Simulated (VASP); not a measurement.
**AgCl: single point with PBE-based screened hybrid with 25 % exact exchange**

The system is AgCl.

```xyz
2
Lattice="0.0000 2.7350 2.7350 2.7350 0.0000 2.7350 2.7350 2.7350 0.0000" Properties=species:S:1:pos:R:3 pbc="T T T"
Ag    0.0000    0.0000    0.0000
Cl    2.7350    2.7350    2.7350
```

```json
{"Program": "VASP 6.6.1", "Task": "single point", "Functional": "PBE-based screened hybrid with 25 % exact exchange", "Potentials or basis": "VASP PAW PBE potentials, release 64 (Ag, Cl)", "Cutoff": "520 eV", "k mesh": "4 × 4 × 4", "Occupations": "fermi-dirac, width 0.05 eV", "Spin": "no spin polarisation"}
```

The pressure is 3.7 GPa and the band gap on the k mesh is 1.96 eV (least direct gap 4.36 eV).

Levels at points of the mesh, in eV from the valence-band top:
| k point | band 6 | band 7 | band 8 | band 9 | band 10 | band 11 | band 12 | band 13 |
| --- | --- | --- | --- | --- | --- | --- | --- | --- |
| (0.00, 0.00, 0.00) | -2.95 | -2.40 | -2.40 | -2.40 | 1.96 | 11.94 | 11.94 | 11.94 |
| (0.50, 0.00, 0.00) | -2.55 | -2.11 | 0.00 | 0.00 | 5.09 | 8.15 | 8.72 | 8.72 |
| (0.50, 0.50, 0.00) | -2.74 | -2.42 | -2.42 | -2.32 | 3.46 | 8.89 | 9.98 | 13.11 |

It took 4.6 min on 1 thread of Intel(R) Xeon(R) Platinum 8259CL CPU @ 2.50GHz (Skylake/Cascade Lake), with other jobs on the host, peak memory 0.27 GiB.

Caveat: the k points lie up to 0.50 Å⁻¹ apart; the PAW data sets were made with another functional, which shifts forces and pressure a little. A k mesh can miss the band edges.
